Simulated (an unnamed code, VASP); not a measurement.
**Two plane-wave programs on TiAl3**

File INCAR:

```
ALGO     = Fast           # electronic algorithm
EDIFF    = 1E-6           # SCF threshold, eV
ENCUT    = 520            # plane-wave cutoff, eV
GGA      = PS             # functional
ISIF     = 2              # what is computed and relaxed
ISMEAR   = 0              # smearing method
LASPH    = T              # aspherical terms in the spheres
LCHARG   = F              # write CHGCAR
LREAL    = F              # projectors in reciprocal space
LWAVE    = F              # write WAVECAR
NBANDS   = 18             # bands
NELM     = 100            # most SCF steps
PREC     = Accurate       # precision mode
SIGMA    = 0.1            # smearing width, eV
```

KPOINTS

```
k-points
0
Gamma
  14 14 14
```

The input POSCAR:

```
TiAl3
1.0
    3.9483448104      0.0000000000      0.0000000000
    0.0000000000      3.9483448104      0.0000000000
    0.0000000000      0.0000000000      4.1852454990
Ti Al
1 3
Direct
    0.0000000000      0.0000000000      0.0000000000
    0.5000000000      0.5000000000      0.0000000000
    0.5000000000      0.0000000000      0.5000000000
    0.0000000000      0.5000000000      0.5000000000
```

Input for the unnamed code:

```yaml
crystal:
  lattice:
    - [3.9483448104, 0.0, 0.0]
    - [0.0, 3.9483448104, 0.0]
    - [0.0, 0.0, 4.185245499]
  atoms:
    - { symbol: Ti, position: [0.0, 0.0, 0.0] }
    - { symbol: Al, position: [0.5, 0.5, 0.0] }
    - { symbol: Al, position: [0.5, 0.0, 0.5] }
    - { symbol: Al, position: [0.0, 0.5, 0.5] }
basis:
  ecutwfc: 420
kpoints:
  mp_grid: { grid: [14, 14, 14] }
hamiltonian:
  xc: pbesol
scf:
  occupations: { method: gaussian, width: 0.1 }
output:
  forces: true
  stress: true
  eigenvalues: true
```

Change from the starting cell: strain along c alone, the other axes held, atoms relaxed: +6.0 %.

Alike in both runs: task single point; functional PBEsol; k mesh 14 × 14 × 14; occupations gaussian, width 0.1 eV; no spin polarisation.

|  | VASP | unnamed code |
| --- | --- | --- |
| version | VASP 6.6.1 | unnamed code |
| potentials or method | VASP PAW PBE potentials, release 64 (Ti_sv, Al) | scalar-relativistic, plane waves, PAW |
| plane-wave cutoff (eV) | 520 | 420 |
| valence electrons in the cell | 21 | 21 |

The unnamed code gave:

| Item | Value |
| --- | --- |
| gap on the k mesh at the Fermi level (eV) | none |
| pressure (GPa) | -5.5 |
| traceless stress, the component that is largest in VASP (GPa) | -4.12 |

Which values does VASP return?

gap on the k mesh at the Fermi level (eV): none; pressure (GPa): -5.5; traceless stress, the component that is largest in VASP (GPa): -4.14.

VASP's potentials were made for PBE, not for PBEsol. A gap of «none» marks a metal or a gap that the smearing closes.

Time and hardware:

- unnamed code: 4.8 s of wall time on 1 thread of an AMD EPYC 9R45 (Zen 5), started by `dft run input.yaml --threads 1 --pin off --max-ram 2560MiB --backend cpu --events-out ev --progress --plain --runs-dir out`.

Each run was timed once on a host shared with other jobs, which can slow it. A run may also have computed things that aren't shown. The unnamed code was a development build. These times show the scale of the cost.
